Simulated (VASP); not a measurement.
Set up this calculation in VASP 6.6.1, as the native input.

```yaml
Task: single point
Functional: LDA
Potentials_or_basis: VASP PAW LDA potentials, release 64 (Nb_sv)
Cutoff: 520 eV
k_mesh: 16 × 16 × 16
Occupations: fermi-dirac, width 0.08 eV
Spin: no spin polarisation
Dipole_correction: no
Further_INCAR_settings: ALGO = Normal; EDIFF = 1e-07; NBANDS = 12
```

The structure of Nb lies in POSCAR:

```
Nb
1.0
   -1.6549121188      1.6549121188      1.6549121188
    1.6549121188     -1.6549121188      1.6549121188
    1.6549121188      1.6549121188     -1.6549121188
Nb
1
Direct
    0.0000000000      0.0000000000      0.0000000000
```

These files were run (other wordings do the same):

INCAR

```
PREC     = Accurate       # precision mode
ENCUT    = 520            # plane-wave cutoff, eV
EDIFF    = 1E-7           # SCF threshold, eV
ISMEAR   = -1             # smearing method
SIGMA    = 0.08           # smearing width, eV
LREAL    = False          # projectors in reciprocal space
LASPH    = True           # aspherical terms in the spheres
NELM     = 60             # most SCF steps
ALGO     = Normal         # electronic algorithm
ISIF     = 2              # what is computed and relaxed
LWAVE    = False          # write WAVECAR
LCHARG   = False          # write CHGCAR
NBANDS   = 12             # bands
```

KPOINTS

```
regular mesh
0
Gamma
  16 16 16
```

Potentials or basis: VASP PAW LDA potentials, release 64 (Nb_sv).

Command:

```bash
$ cat potpaw_LDA.64/Nb_sv/POTCAR > POTCAR
$ mpirun -np 1 vasp_std > vasp.out
```

Results of the run:

- Pressure: -10.0 GPa

It took 9.6 s on 1 thread of Intel(R) Xeon(R) 6975P-C (Granite Rapids), on a shared host, peak memory 0.14 GiB.
